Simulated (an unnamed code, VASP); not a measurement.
TiB2 in VASP and in the unnamed code

The input POSCAR:

```
TiB2
1.0
    3.0292000000      0.0000000000      0.0000000000
   -1.5146000000      2.6233641531      0.0000000000
    0.0000000000      0.0000000000      3.2284000000
Ti B
1 2
Direct
    0.0000000000      0.0000000000      0.0000000000
    0.6666666667      0.3333333333      0.5000000000
    0.3333333333      0.6666666667      0.5000000000
```

The input INCAR.step1:

```
PREC = Accurate
ENCUT = 520
EDIFF = 1E-5
ISMEAR = -1
SIGMA = 0.05
LREAL = False
LASPH = True
NELM = 60
ALGO = Normal
ISIF = 2
LWAVE = True
LCHARG = False
NBANDS = 16
GGA = PE
```

The input INCAR.step2:

```
PREC = Accurate
ENCUT = 520
EDIFF = 1E-7
ISMEAR = -1
SIGMA = 0.05
LREAL = False
LASPH = True
NELM = 60
ALGO = Normal
ISIF = 2
LWAVE = False
LCHARG = False
GGA = PS
LHFCALC = True
AEXX = 0.25
HFSCREEN = 0.207
PRECFOCK = Normal
NBANDS = 16
ISTART = 1
```

The input KPOINTS:

```
regular mesh
0
Gamma
  5 5 4
```

input.yaml

```yaml
crystal:
  lattice:
    - [3.0292, 0.0, 0.0]
    - [-1.5146, 2.6233641531, 0.0]
    - [0.0, 0.0, 3.2284]
  atoms:
    - { symbol: Ti, position: [0.0, 0.0, 0.0] }
    - { symbol: B, position: [0.6666666667, 0.3333333333, 0.5] }
    - { symbol: B, position: [0.3333333333, 0.6666666667, 0.5] }
hamiltonian:
  xc:
    exchange: hjs_pbesol
    correlation: pbesol
    exx: { coeff: 0.25, omega: 0.207 }
  pseudopotentials: { kind: paw }
kpoints:
  mp_grid: { grid: [5, 5, 4] }
  band_path:
    path:
      - [[0.0, 0.0, 0.0], [0.5, 0.0, 0.0], [0.3333333333, 0.3333333333, 0.0], [0.0, 0.0, 0.0], [0.0, 0.0, 0.5], [0.5, 0.0, 0.5], [0.3333333333, 0.3333333333, 0.5], [0.0, 0.0, 0.5]]
      - [[0.5, 0.0, 0.5], [0.5, 0.0, 0.0]]
      - [[0.3333333333, 0.3333333333, 0.0], [0.3333333333, 0.3333333333, 0.5]]
    npoints: 4
scf:
  occupations: { method: fermi_dirac, width: 0.05 }
  n_extra_bands: 7
output:
  forces: true
  stress: true
  eigenvalues: true
  fatbands: false
  write_density: true
  write_potential: true
  elf: true
  volumetric_format: npy
```

Alike in both runs: functional PBEsol-based screened hybrid with a share of 0.25 of exact exchange and HFSCREEN = 0.207; k mesh 5 × 5 × 4; occupations fermi-dirac, width 0.05 eV; no spin polarisation.

```csv
,VASP,unnamed code
version,VASP 6.6.1,unnamed code
potentials or method,"VASP PAW PBE potentials, release 64 (Ti_sv, B)",unnamed-code PAW
plane-wave cutoff (eV),520,420
valence electrons in the cell,18,18
task,single point,band structure
```

```tsv
	VASP	unnamed code	unnamed code less VASP
gap on the k mesh at the Fermi level (eV)	none	none	-
pressure (GPa)	-8.4	-8.5	-0.08
traceless stress, the component that is largest in VASP (GPa)	-2.55	-2.42	+0.126
```

VASP's potentials were made for PBE, not for PBEsol-based screened hybrid. A gap of «none» marks a metal or a gap that the smearing closes. With one functional, cell and mesh, what is left measures potentials, basis and numerics.

The k mesh is coarse, so the values compare programs but aren't converged.

Time and hardware:

|  | VASP | unnamed code |
| --- | --- | --- |
| wall time | not given | 26 s |
| run on | 1 core | 2 threads |
| processor | AMD EPYC 7R43 (Zen 3) | AMD EPYC 7R13 (Zen 3) |
| GPUs | none | 1 NVIDIA H100 GPU |
| launch command | `mpirun -np 1 vasp_std > vasp.out` | not recorded |

Each run was timed once on a shared host, so it is rough. A time includes anything else that the run computed. The unnamed code was a development build. These times show the scale of the cost.
